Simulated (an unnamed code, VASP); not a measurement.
**One calculation of TePb, two programs**

```
Pb Te
1.0
     5.38616    0.00000    0.00000
    -2.69308    4.66455    0.00000
     0.00000    0.00000    6.44113
Pb Te
2 2
Direct
  0.33333 0.66667 0.93796
  0.66667 0.33333 0.43796
  0.33333 0.66667 0.43704
  0.66667 0.33333 0.93704
```

Alike in both runs: task single point; functional r2SCAN; k mesh 6 × 6 × 4; no spin polarisation.

|  | VASP | unnamed code |
| --- | --- | --- |
| version | VASP 6.6.1 | unnamed code |
| potentials or method | VASP PAW PBE potentials, release 64 (Pb_d, Te) | plane waves, PAW |
| plane-wave cutoff (eV) | 520 | 500 |
| occupations | gaussian, width 0.01 eV | fixed |
| valence electrons in the cell | 40 | 60 |

VASP gave:

- gap on the k mesh at the Fermi level (eV): 1.23
- pressure (GPa): 2.2
- traceless stress, the component that is largest in VASP (GPa): 0.11

**Question.** Estimate the unnamed code's values.

**Answer.** gap on the k mesh at the Fermi level (eV): 1.23; pressure (GPa): 2.3; traceless stress, the component that is largest in VASP (GPa): 0.11.

VASP's potentials were made for PBE, not for r2SCAN. VASP's potentials hold 40 valence electrons a cell and the unnamed code's 60, so a difference there can come from the potentials and not from the codes.

Neither program's run includes spin-orbit coupling.

Cost of the runs:

|  | VASP | unnamed code |
| --- | --- | --- |
| wall time | not given | 10 s |
| run on | 1 core | 2 threads |
| processor | Intel Xeon Platinum 8488C (Sapphire Rapids) | Arm Neoverse V1 |
| launch command | `mpirun -np 1 vasp_std > vasp.out` | `dft run input.yaml --threads 2 --pin off --max-ram 2764MiB --backend cpu --events-out ev --progress --plain --runs-dir out` |

Each run was timed once on a shared host, so it is rough. A run may also have computed things that aren't shown. The unnamed code was a development build. These times show the scale of the cost.
